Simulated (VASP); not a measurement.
**Al3GaIr: single point with PBE**

Al3GaIr:

```
CELL_PARAMETERS angstrom
4.59889 0.00000 0.00000
0.00000 4.59889 0.00000
0.00000 0.00000 4.59889
ATOMIC_POSITIONS crystal
Al 0.00000 0.50000 0.50000
Al 0.50000 0.00000 0.50000
Al 0.50000 0.50000 0.00000
Ga 0.50000 0.50000 0.50000
Ir 0.00000 0.00000 0.00000
```

The cell was generated, and may not be a known phase.

```yaml
Program: VASP 6.6.1
Task: single point
Functional: PBE
Potentials_or_basis: VASP PAW PBE potentials, release 64 (Al, Ga_d, Ir)
Cutoff: 500 eV
k_mesh: 4 × 4 × 4
Occupations: gaussian, width 0.1 eV
Spin: no spin polarisation
```

```json
{
  "Pressure": "0.1 GPa",
  "Band gap on the k mesh": "zero (an odd number of electrons rules out a gap without spin polarisation)"
}
```

Levels at points of the mesh, in eV from the Fermi level:
```csv
k point,band 11,band 12,band 13,band 14,band 15,band 16,band 17,band 18,band 19,band 20
"(0.00, 0.00, 0.00)",-2.95,-2.95,-1.05,-1.05,-1.05,0.63,0.63,3.69,3.69,3.69
"(0.50, 0.00, 0.00)",-1.20,-1.13,-0.97,-0.79,-0.43,-0.43,-0.13,0.56,0.56,3.71
"(0.50, 0.50, 0.00)",-1.79,-1.70,-1.70,-0.82,-0.65,1.18,1.69,1.69,3.19,3.19
"(0.50, 0.50, 0.50)",-2.34,-2.34,-1.49,-0.61,-0.61,-0.27,-0.27,-0.27,6.16,6.16
```

Wall time 22 s on 1 thread of Intel(R) Xeon(R) Processor (Emerald Rapids), on a shared host, peak memory 0.22 GiB.

Caveat: spin-orbit coupling is left out, which moves the levels of the heavy elements.
